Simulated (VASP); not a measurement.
A run of VASP 6.6.1 is set up as follows.

POSCAR

```
Pd
1.0
    0.0000000000      2.7887690705      2.7887690705
    2.7887690705      0.0000000000      2.7887690705
    2.7887690705      2.7887690705      0.0000000000
Pd
2
Direct
    0.1250000000      0.1250000000      0.1250000000
    0.8750000000      0.8750000000      0.8750000000
```

The input INCAR.step1:

```
ALGO     = Normal         # electronic algorithm
EDIFF    = 1E-4           # SCF threshold, eV
ENCUT    = 520            # plane-wave cutoff, eV
GGA      = PE             # functional
ISMEAR   = -1             # smearing method
ISPIN    = 2              # spin polarisation
LASPH    = T              # aspherical terms in the spheres
LCHARG   = F              # write CHGCAR
LMAXMIX  = 4              # l up to which the mixer works
LREAL    = F              # projectors in reciprocal space
LWAVE    = T              # write WAVECAR
MAGMOM   = -0.52 -0.52    # initial moments
NBANDS   = 21             # bands
NELM     = 150            # most SCF steps
PREC     = Accurate       # precision mode
SIGMA    = 0.05           # smearing width, eV
```

File INCAR.step2:

```
ALGO     = Normal         # electronic algorithm
EDIFF    = 1E-6           # SCF threshold, eV
ENCUT    = 520            # plane-wave cutoff, eV
ISIF     = 2              # what is computed and relaxed
ISMEAR   = -1             # smearing method
ISPIN    = 2              # spin polarisation
ISTART   = 1            
LASPH    = T              # aspherical terms in the spheres
LCHARG   = F              # write CHGCAR
LMAXMIX  = 4              # l up to which the mixer works
LMIXTAU  = T            
LORBIT   = 11             # projections on sites
LREAL    = F              # projectors in reciprocal space
LWAVE    = F              # write WAVECAR
MAGMOM   = -0.52 -0.52    # initial moments
METAGGA  = R2SCAN         # meta-GGA
NBANDS   = 21             # bands
NELM     = 150            # most SCF steps
PREC     = Accurate       # precision mode
SIGMA    = 0.05           # smearing width, eV
```

File KPOINTS:

```
k-points
0
Gamma
  11 11 11
```

Potentials or basis: VASP PAW PBE potentials, release 64 (Pd).

Command:

```sh
$ cat potpaw_PBE.64/Pd/POTCAR > POTCAR
$ cp INCAR.step1 INCAR
$ mpirun -np 1 vasp_std > vasp.out
$ cp INCAR.step2 INCAR
$ mpirun -np 1 vasp_std > vasp.out
```

Problem. What does it give for the site moments?

Solution. Pd -0.54 μB.

Problem. Estimate the pressure.

Solution. 7.9 GPa.

Problem. What does it give for the net moment?

Solution. -1.11 μB per cell.

Caveat: the cell stands under pressure; the PAW data sets were made with another functional, which shifts forces and pressure a little.

Cost: the r2SCAN single point behind this (2 atoms in its input) took 6.4 min of wall time on one MPI rank of virtual AMD Turin. The host was shared with other jobs.
